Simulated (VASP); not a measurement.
NaCl, 2 atoms in the cell. The structure is cubic, space group Fm-3m (No. 225). Conventional cell: a = 5.604 Å, b = 5.604 Å, c = 5.604 Å, α = 90.00°, β = 90.00°, γ = 90.00°. Within 3.7 Å of Na (site symmetry m-3m) lie 6 Cl at 2.80 Å. Cl (site symmetry m-3m) has 6 Na at 2.80 Å within 3.7 Å. 

```yaml
Program: VASP 6.6.1
Task: relaxation of cell and atoms
Functional: PBE
Potentials_or_basis: VASP PAW PBE potentials, release 64 (Na_pv, Cl)
Cutoff: 500 eV
k_mesh: 10 × 10 × 10
Occupations: gaussian, width 0.02 eV
Spin: no spin polarisation
Dipole_correction: no
Further_INCAR_settings: ALGO = Normal; EDIFF = 1e-07; IBRION = 2; EDIFFG = -0.002; NSW = 100; ISIF = 3
```

Potentials or basis: VASP PAW PBE potentials, release 64 (Na_pv, Cl).

Command:

```bash
$ cat potpaw_PBE.64/Na_pv/POTCAR potpaw_PBE.64/Cl/POTCAR > POTCAR
$ mpirun -np 1 vasp_std > vasp.out
```

Hardware: 1 thread of Intel Xeon 8481C (shared host).

Q: How long does it take, and how much memory?

A: Wall time 67 s on 1 thread of Intel Xeon 8481C, on a shared host, peak memory 0.17 GiB. Counts: scf iterations 38, k points 47, ion steps 4.
